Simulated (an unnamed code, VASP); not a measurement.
**Two plane-wave programs on MgO**

```
CELL_PARAMETERS angstrom
3.48638 0.00000 0.00000
-1.74319 3.01929 0.00000
0.00000 0.00000 4.17804
ATOMIC_POSITIONS crystal
Mg 0.66667 0.33333 0.75000
Mg 0.33333 0.66667 0.25000
O 0.66667 0.33333 0.25000
O 0.33333 0.66667 0.75000
```

Alike in both runs: task single point; functional LDA; k mesh 6 × 6 × 4; occupations gaussian, width 0.1 eV; no spin polarisation.

```csv
,VASP,unnamed code
version,VASP 6.6.1,unnamed code
potentials or method,"VASP PAW LDA potentials, release 64 (Mg, O), cutoff 600 eV","scalar-relativistic, plane waves, PAW"
valence electrons in the cell,16,32
```

|  | VASP | unnamed code | unnamed code less VASP |
| --- | --- | --- | --- |
| gap on the k mesh at the Fermi level (eV) | 3.33 | 3.34 | +0.009 |
| least direct gap on the mesh (eV) | 3.33 | 3.34 | +0.009 |
| pressure (GPa) | -6.0 | -3.9 | +2.07 |
| traceless stress, the component that is largest in VASP (GPa) | -0.03 | -0.11 | -0.077 |

LDA's correlation is that of Perdew and Zunger in VASP and of Perdew and Wang (1992) in the unnamed code. VASP's potentials hold 16 valence electrons a cell and the unnamed code's 32, so a difference there can come from the potentials and not from the codes.

Cost of the runs:

|  | VASP | unnamed code |
| --- | --- | --- |
| wall time | not given | 1.9 s |
| run on | 1 core | 2 threads |
| processor | Intel Xeon Platinum 8375C (Ice Lake) | Intel Xeon at 2.5 GHz (Skylake/Cascade Lake) |
| launch command | `mpirun -np 1 vasp_std > vasp.out` | `dft run input.yaml --threads 2 --pin off --max-ram 4096MiB --backend cpu --events-out ev --progress --plain --runs-dir out` |

Each run was timed once on a host shared with other jobs, which can slow it. A time includes anything else that the run computed. The unnamed code was a development build.
